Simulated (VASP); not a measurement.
Runs of VASP 6.6.1 on CmAs. The structure is that of space group Fm-3m (No. 225), or close to it. The cells are those of the table. 

```tsv
cell	k mesh	gap on the mesh (eV)	pressure (GPa)	moment (μB)
a = 4.304 Å, angles 60.0°, 2 atoms	4 × 4 × 4	none	(a)	7.00
a = 4.304 Å, angles 60.0°, 2 atoms	8 × 8 × 8	none	-3.5	7.00
a = 4.220 Å, angles 60.0°, 2 atoms	8 × 8 × 8	none	0.1	6.99
a = 4.269 Å, angles 60.0°, 2 atoms	8 × 8 × 8	none	-2.1	6.99
```

Alike in all rows: task single point; level PBE+U; potentials or basis VASP PAW PBE potentials, release 64 (Cm, As); spin collinear; Cm f U = 4.0 eV; cutoff (eV) 520; smearing gaussian 0.05 eV.

Q: Estimate the missing entries.

A: (a) -3.1.

Caveats: some runs use coarse meshes; the magnetic or orbital state may not be the lowest; spin-orbit coupling is left out, which moves the levels of the heavy elements; the U is typed as a test and isn't derived for this compound; the cell stands under tension (at least some runs).

A k mesh can miss the band edges, and the runs leave out spin-orbit coupling on As, Cm.

A gap of «none» marks levels without a gap at the run's occupations.

Cost: 4 timed runs behind this (PBE+U single point; inputs of 2 atoms) needed 30 to 70 s of wall time each, on one MPI rank of Intel Xeon Platinum 8488C (Sapphire Rapids). Launch command: `mpirun -np 1 vasp_std > vasp.out`. The hosts were shared, so the times are rough.
